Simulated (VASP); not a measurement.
# Fe (Fm-3m) in VASP: single point with LDA

Aim: the single point of Fe with LDA.

All numbers are computed with VASP 6.6.1; they aren't measurements. Logs are shortened: lines on timing, memory, paths and dates and some standing lists are left out, and cuts for length are marked.

## Step 1: The cell of the first run

It takes space group Fm-3m (No. 225, cubic). The conventional cell has a = 3.701 Å, b = 3.701 Å, c = 3.701 Å, α = 90.00°, β = 90.00°, γ = 90.00°. Within 3.5 Å of Fe (site symmetry m-3m) lie 12 Fe at 2.62 Å.

This isn't the form of Fe at room conditions, which is bcc.

## Step 2: Single point, LDA, non-collinear spin, typed start

File INCAR:

```
SYSTEM = Fe
  ALGO = All
  EDIFF = 1E-6
  ENCUT = 540
  GGA_COMPAT = .False.
  ISEARCH = 1
  ISIF = 2
  ISMEAR = 0
  KPAR = 4
  LASPH = .True.
  LCHARG = .True.
  LMAXMIX = 4
  LNONCOLLINEAR = .True.
  LORBIT = 11
  LREAL = .False.
  LVHAR = .True.
  LWAVE = .False.
  MAGMOM = 0.637 -0.326 0.546 -0.606 -1.366 0.129 -1.285 -0.412 -1.338 -1.228 -0.209 -1.157
  NBANDS = 46
  NELM = 300
  PREC = Accurate
  SIGMA = 0.1
```

File KPOINTS:

```
k-points
0
Gamma
  3 3 3
  0 0 0
```

File POSCAR:

```
Fe
1.0
    3.7010830000      0.0000000000      0.0000000000
    0.0000000000      3.7010830000      0.0000000000
    0.0000000000      0.0000000000      3.7010830000
Fe
4
Direct
    0.0000000000      0.0000000000      0.0000000000
    0.0000000000      0.5000000000      0.5000000000
    0.5000000000      0.0000000000      0.5000000000
    0.5000000000      0.5000000000      0.0000000000
```

Potentials or basis: VASP PAW LDA potentials, release 64 (Fe).

The run is started by

```console
$ cat potpaw_LDA.64/Fe/POTCAR > POTCAR
$ mpirun -np 4 vasp_ncl > vasp.out
```

OUTCAR:

```text
SYSTEM = Fe
   EDIFF = 1E-6
   ENCUT = 540
   ISIF = 2
   ISMEAR = 0
   LASPH = .True.
   LNONCOLLINEAR = .True.
   LORBIT = 11
   LREAL = .False.
   NELM = 300
   PREC = Accurate

 ion  position               nearest neighbor table
   1  0.000  0.000  0.000-   2 2.62   3 2.62   4 2.62   2 2.62   3 2.62   2 2.62   4 2.62   2 2.62
                             3 2.62   4 2.62   3 2.62   4 2.62
   2  0.000  0.500  0.500-   1 2.62   3 2.62   4 2.62   1 2.62   4 2.62   1 2.62   3 2.62   1 2.62
                             3 2.62   4 2.62   4 2.62   3 2.62
   3  0.500  0.000  0.500-   1 2.62   2 2.62   4 2.62   1 2.62   4 2.62   2 2.62   4 2.62   4 2.62
                             1 2.62   2 2.62   1 2.62   2 2.62
   4  0.500  0.500  0.000-   1 2.62   2 2.62   3 2.62   2 2.62   3 2.62   1 2.62   3 2.62   3 2.62
                             1 2.62   2 2.62   2 2.62   1 2.62

  LATTYP: Found a simple cubic cell.
 ALAT       =     3.7010830000

  Lattice vectors:

 A1 = (   3.7010830000,   0.0000000000,   0.0000000000)
 A2 = (   0.0000000000,   3.7010830000,   0.0000000000)
 A3 = (   0.0000000000,   0.0000000000,   3.7010830000)

Analysis of symmetry for initial positions (statically):
=====================================================================
 Subroutine PRICEL returns following result:

  LATTYP: Found a face centered cubic cell.
 ALAT       =     3.7010830000

  Lattice vectors:

 A1 = (   1.8505415000,  -1.8505415000,   0.0000000000)
 A2 = (   1.8505415000,   0.0000000000,   1.8505415000)
 A3 = (   0.0000000000,  -1.8505415000,   1.8505415000)

   4 primitive cells build up your supercell.

 Routine SETGRP: Setting up the symmetry group for a
 simple cubic supercell.

 Subroutine GETGRP returns: Found 48 space group operations
 (whereof 48 operations were pure point group operations)
 out of a pool of 48 trial point group operations.

The static configuration has the point symmetry O_h .

Analysis of symmetry for dynamics (positions and initial velocities):
=====================================================================
 Subroutine PRICEL returns following result:

  LATTYP: Found a face centered cubic cell.
 ALAT       =     3.7010830000

  Lattice vectors:

 A1 = (   1.8505415000,  -1.8505415000,   0.0000000000)
 A2 = (   1.8505415000,   0.0000000000,   1.8505415000)
 A3 = (   0.0000000000,  -1.8505415000,   1.8505415000)

   4 primitive cells build up your supercell.

 Routine SETGRP: Setting up the symmetry group for a
 simple cubic supercell.

 Subroutine GETGRP returns: Found 48 space group operations
 (whereof 48 operations were pure point group operations)
 out of a pool of 48 trial point group operations.

The dynamic configuration has the point symmetry O_h .

Analysis of structural, dynamic, and magnetic symmetry:
=====================================================================
 Subroutine PRICEL returns:
 Original cell was already a primitive cell.

 Routine SETGRP: Setting up the symmetry group for a
 simple cubic supercell.

 Subroutine GETGRP returns: Found  2 space group operations
 (whereof  2 operations were pure point group operations)
 out of a pool of 48 trial point group operations.

The overall configuration has the point symmetry S_2 .

 Subroutine INISYM returns: Found  2 space group operations
 (whereof  2 operations are pure point group operations),
 and found     1 'primitive' translations

----------------------------------------------------------------------------------------

                                     Primitive cell

  volume of cell :      50.6975

  direct lattice vectors                    reciprocal lattice vectors
     3.701083000  0.000000000  0.000000000     0.270191185  0.000000000  0.000000000
     0.000000000  3.701083000  0.000000000     0.000000000  0.270191185  0.000000000
     0.000000000  0.000000000  3.701083000     0.000000000  0.000000000  0.270191185

  length of vectors
     3.701083000  3.701083000  3.701083000     0.270191185  0.270191185  0.270191185

[... 53 lines left out ...]
 -0.333333 -0.333333  0.333333      2.000000
  0.333333 -0.333333  0.333333      2.000000
   k-points           NKPTS =     14   k-points in BZ     NKDIM =     14   number of bands    NBANDS=     46
   number of dos      NEDOS =    301   number of ions     NIONS =      4
   total plane-waves  NPLWV =  21952
   dimension x,y,z NGX =    28 NGY =   28 NGZ =   28
   dimension x,y,z NGXF=    56 NGYF=   56 NGZF=   56
   ions per type =               4
   NGX,Y,Z   is equivalent  to a cutoff of  12.58, 12.58, 12.58 a.u.
   NGXF,Y,Z  is equivalent  to a cutoff of  25.15, 25.15, 25.15 a.u.
 SYSTEM =  Fe
   PREC   = accura    normal or accurate (medium, high low for compatibility)
   ISTART =      0    job   : 0-new  1-cont  2-samecut
   ICHARG =      2    charge: 1-file 2-atom 10-const
   ISPIN  =      1    spin polarized calculation?
   LNONCOLLINEAR =      T non collinear calculations
   LSORBIT =      F    spin-orbit coupling
   LASPH  =      T    aspherical Exc in radial PAW
   ENCUT  =  540.0 eV  39.69 Ry    6.30 a.u.   7.01  7.01  7.01*2*pi/ulx,y,z
   NELM   =    300;   NELMIN=  2; NELMDL= -5     # of ELM steps
   EDIFF  = 0.1E-05   stopping-criterion for ELM
   LREAL  =      F    real-space projection
   EDIFFG = 0.1E-04   stopping-criterion for IOM
   NSW    =      0    number of steps for IOM
   IBRION =     -1    ionic relax: 0-MD 1-quasi-New 2-CG
   NFREE  =      0    steps in history (QN), initial steepest desc. (CG)
   ISIF   =      2    stress and relaxation
   ISYM   =      2    0-nonsym 1-usesym 2-fastsym
   POTIM  = 0.5000    time-step for ionic-motion
   TEBEG  =    0.0;   TEEND  =   0.0 temperature during run
   PSTRESS=    0.0 pullay stress
   NELECT =      32.0000    total number of electrons
   NUPDOWN=      -1.0000    fix difference up-down
   EMIN   =  10.00;   EMAX   =-10.00  energy-range for DOS
   EFERMI =   0.00;   METHOD = LEGACY
   ISMEAR =     0;   SIGMA  =   0.10  broadening in eV -4-tet -1-fermi 0-gaus
   EFERMI_NEDOS =   21; number of points for ismear=-14 and -15
   IALGO  =     58    algorithm
   IMIX   =      4    mixing-type and parameters
     AMIX     =   0.40;   BMIX     =  1.00
     AMIX_MAG =   1.60;   BMIX_MAG =  1.00
  volume/ion in A,a.u.               =      12.67        85.53
  Fermi-wavevector in a.u.,A,eV,Ry     =   1.404309  2.653759 26.831827  1.972084
  Thomas-Fermi vector in A             =   2.526884
   LORBIT       =     11    0 simple, 1 ext, 2 COOP (PROOUT), +10 PAW based schemes
   GGA     = CA    functional components
   LHFCALC =     F    Hartree Fock is set to
   AEXX    =    0.0000 exact exchange contribution
   IVDW    =     0    specifies the selected vdW correction
   LEPSILON=     F    determine dielectric tensor
   LRPA    =     F    only Hartree local field effects (RPA)
 Gauss-broadening in eV      SIGMA  =   0.10
  energy-cutoff  :      540.00
  volume of cell :       50.70
 maximum number of plane-waves:      2926
   NGX = 15   NGY = 15   NGZ = 15

 number of electron      32.0000036 magnetization      -2.4058931     -8.0136308     -1.6784585

 Free energy of the ion-electron system (eV)
  ---------------------------------------------------
  ext. energy  EPLUGINS =         0.00000000
  ---------------------------------------------------
  free energy    TOTEN  =       -35.49322740 eV

  energy without entropy =      -35.48166056  energy(sigma->0) =      -35.48744398

 E-fermi :   4.6887     XC(G=0): -12.8104

 val. band max:        4.6365695684   @ k =   0.0000   0.0000   0.3333
 cond. band min:       4.8318636323   @ k =   0.3333   0.0000   0.0000
 fundamental gap:      0.1952940639
 Fermi energy:         4.6887469553

 k-point     1 :       0.0000    0.0000    0.0000
  band No.  band energies     occupation
      1      -3.2968      1.00000
      2      -2.9513      1.00000
      3       0.1921      1.00000
      4       0.1924      1.00000
      5       0.2070      1.00000
      6       0.7981      1.00000
[... 647 lines left out ...]
     43       6.7009      0.00000
     44       6.7269      0.00000
 [bands above 44 left out]

------------------------ aborting loop because EDIFF is reached ----------------------------------------

  FORCE on cell =-STRESS in cart. coord.  units (eV):
  Direction    XX          YY          ZZ          XY          YZ          ZX
  --------------------------------------------------------------------------------------
  -------------------------------------------------------------------------------------
  Total       -8.8908425     -8.8899249     -8.8897919     -0.0000118     -0.0000096      0.0000142
  in kB     -280.9745777   -280.9455765   -280.9413743     -0.0003725     -0.0003037      0.0004489
  external PRESSURE =    -280.9538428 kB  Pullay stress =       0.0000000 kB

 VOLUME and BASIS-vectors are now :
 -----------------------------------------------------------------------------
  energy-cutoff  :      540.00
  volume of cell :       50.70
      direct lattice vectors                 reciprocal lattice vectors
     3.701083000  0.000000000  0.000000000     0.270191185  0.000000000  0.000000000
     0.000000000  3.701083000  0.000000000     0.000000000  0.270191185  0.000000000
     0.000000000  0.000000000  3.701083000     0.000000000  0.000000000  0.270191185

 POSITION                                       TOTAL-FORCE (eV/Angst)
 -----------------------------------------------------------------------------------
      0.00000      0.00000      0.00000         0.000000      0.000000      0.000000
      0.00000      1.85054      1.85054         0.000000      0.000000      0.000000
      1.85054      0.00000      1.85054         0.000000      0.000000      0.000000
      1.85054      1.85054      0.00000         0.000000      0.000000      0.000000
 -----------------------------------------------------------------------------------
    total drift:                                0.000000      0.000000      0.000000

  FREE ENERGIE OF THE ION-ELECTRON SYSTEM (eV)
  ---------------------------------------------------
  free  energy   TOTEN  =       -35.4932273975 eV

  energy  without entropy=      -35.4816569073  energy(sigma->0) =      -35.48744215

 total charge

# of ion       s       p       d       tot
------------------------------------------
    1        0.458   0.461   6.142   7.062
    2        0.454   0.455   6.168   7.077
    3        0.454   0.455   6.169   7.077
    4        0.454   0.455   6.168   7.077
--------------------------------------------------
tot          1.819   1.827  24.648  28.294

 magnetization (x)

# of ion       s       p       d       tot
------------------------------------------
    1        0.018   0.034   0.915   0.966
    2       -0.001   0.002  -1.141  -1.139
    3       -0.001   0.003  -1.106  -1.104
    4       -0.001   0.003  -1.114  -1.112
--------------------------------------------------
tot          0.015   0.041  -2.446  -2.390

 magnetization (y)

# of ion       s       p       d       tot
------------------------------------------
    1        0.009   0.032  -2.193  -2.152
    2        0.012   0.034  -1.982  -1.937
    3        0.012   0.034  -1.980  -1.934
    4        0.012   0.034  -1.980  -1.934
--------------------------------------------------
tot          0.044   0.134  -8.135  -7.957

 magnetization (z)

# of ion       s       p       d       tot
------------------------------------------
    1        0.010   0.020   0.427   0.458
    2        0.000   0.003  -0.672  -0.668
    3       -0.000   0.002  -0.737  -0.735
    4       -0.000   0.003  -0.724  -0.722
--------------------------------------------------
tot          0.010   0.029  -1.706  -1.667
```

Wall time 5.4 min (4 MPI ranks of AMD EPYC 7R13 (Zen 3), shared host); peak memory 0.25 GiB.

Results:

| Property | Result |
| --- | --- |
| Free energy | -35.4932 eV |
| Pressure | -28.1 GPa |
| Band gap on the k mesh | zero (bands 32 and 33 overlap by 1.28 eV) |
| Net moment | 8.53 μB per cell |
| Valence electrons inside the program's atomic spheres | Fe 7.06, 7.08 (each value once) |

Moments on the atoms (μB; x, y, z):
```
Fe   0.97 -2.15  0.46
Fe  -1.14 -1.94 -0.67
Fe  -1.10 -1.93 -0.73
Fe  -1.11 -1.93 -0.72
```

Caveat: the k points lie up to 0.57 Å⁻¹ apart, too coarse for converged energies and pressures of a metal.

The gap in the log of VASP goes by the Fermi energy; the results here count the filled bands.